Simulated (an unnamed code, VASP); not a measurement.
## Two plane-wave programs on MgSi4N2

Contents of INCAR:

```
SYSTEM = MgSi4N2
ALGO     = Normal         ! electronic algorithm
EDIFF    = 1E-6           ! SCF threshold, eV
EDIFFG   = -0.04          ! ionic threshold
ENCUT    = 600            ! plane-wave cutoff, eV
GGA      = PE             ! functional
IBRION   = 2              ! ionic algorithm
ISIF     = 3              ! what is computed and relaxed
ISMEAR   = 0              ! smearing method
LASPH    = .TRUE.         ! aspherical terms in the spheres
LCHARG   = .FALSE.        ! write CHGCAR
LREAL    = .FALSE.        ! projectors in reciprocal space
LWAVE    = .FALSE.        ! write WAVECAR
NELM     = 60             ! most SCF steps
NSW      = 90             ! ionic steps
PREC     = Accurate       ! precision mode
SIGMA    = 0.1            ! smearing width, eV
```

Contents of KPOINTS:

```
k-points
0
G
  8 8 8
  0 0 0
```

File POSCAR:

```
MgSi4N2
1.0
   -1.3971101700      2.3669189300      3.9612067100
    1.3971101700     -2.3669189300      3.9612067100
    1.3971101700      2.3669189300     -3.9612067100
Mg Si N
1 4 2
Direct
    0.0000000000      0.5000000000      0.5000000000
    0.8915721100      0.2101918600      0.6813802500
    0.4711883900      0.7898081400      0.6813802500
    0.5288116100      0.2101918600      0.3186197500
    0.1084278900      0.7898081400      0.3186197500
    0.3290336300      0.0000000000      0.3290336300
    0.6709663700      0.0000000000      0.6709663700
```

Input for the unnamed code:

```yaml
crystal:
  lattice:
    - [-1.39711017, 2.36691893, 3.96120671]
    - [1.39711017, -2.36691893, 3.96120671]
    - [1.39711017, 2.36691893, -3.96120671]
  atoms:
    - { symbol: Mg, position: [0.0, 0.5, 0.5] }
    - { symbol: Si, position: [0.89157211, 0.21019186, 0.68138025] }
    - { symbol: Si, position: [0.47118839, 0.78980814, 0.68138025] }
    - { symbol: Si, position: [0.52881161, 0.21019186, 0.31861975] }
    - { symbol: Si, position: [0.10842789, 0.78980814, 0.31861975] }
    - { symbol: "N", position: [0.32903363, 0.0, 0.32903363] }
    - { symbol: "N", position: [0.67096637, 0.0, 0.67096637] }
basis:
  ecutwfc: 420
kpoints:
  mp_grid: { grid: [8, 8, 8] }
hamiltonian:
  xc: pbe
scf:
  occupations: { method: gaussian, width: 0.1 }
  lower_state_search: "off"
output:
  forces: true
  stress: true
  eigenvalues: true
relax:
  adjacent_minimum: "off"
  f_tol: 0.04
  max_steps: 70
  cell: { stress_tol: 0.4 }
```

Alike in both runs: task relaxation of cell and atoms; functional PBE; k mesh 8 × 8 × 8; occupations gaussian, width 0.1 eV; no spin polarisation.

|  | VASP | unnamed code |
| --- | --- | --- |
| version | VASP 6.6.1 | unnamed code |
| potentials or method | VASP PAW PBE potentials, release 64 (Mg, Si, N), cutoff 600 eV | scalar-relativistic, plane waves, PAW |
| valence electrons in the cell | 28 | 36 |

|  | VASP | unnamed code | unnamed code less VASP |
| --- | --- | --- | --- |
| gap on the k mesh at the Fermi level, each at its own relaxed structure (eV) | none | none | - |
| relaxed volume (Å³/atom) | 14.66 | 15.07 | +0.405 |
| relaxed cell length with the largest relative difference (Å) | 5.822 | 5.852 | +0.0307 |

A gap of «none» marks a metal or a gap that the smearing closes. VASP's potentials hold 28 valence electrons a cell and the unnamed code's 36, so a difference there can come from the potentials and not from the codes.

Noted on VASP's run: the volume moved by over 15 %.

Run times:

|  | unnamed code | VASP |
| --- | --- | --- |
| wall time | 201 s | not given |
| run on | 1 thread | 1 core |
| processor | Arm Neoverse V1 | Intel Xeon 6975P-C |
| launch command | `dft run input.yaml --threads 1 --pin off --max-ram 2560MiB --backend cpu --events-out ev --progress --plain --runs-dir out` | `mpirun -np 1 vasp_std > vasp.out` |

Each run was timed once on a shared host, so it is rough. The unnamed code's time covers its whole relaxation, of 17 steps. The unnamed code was a development build.
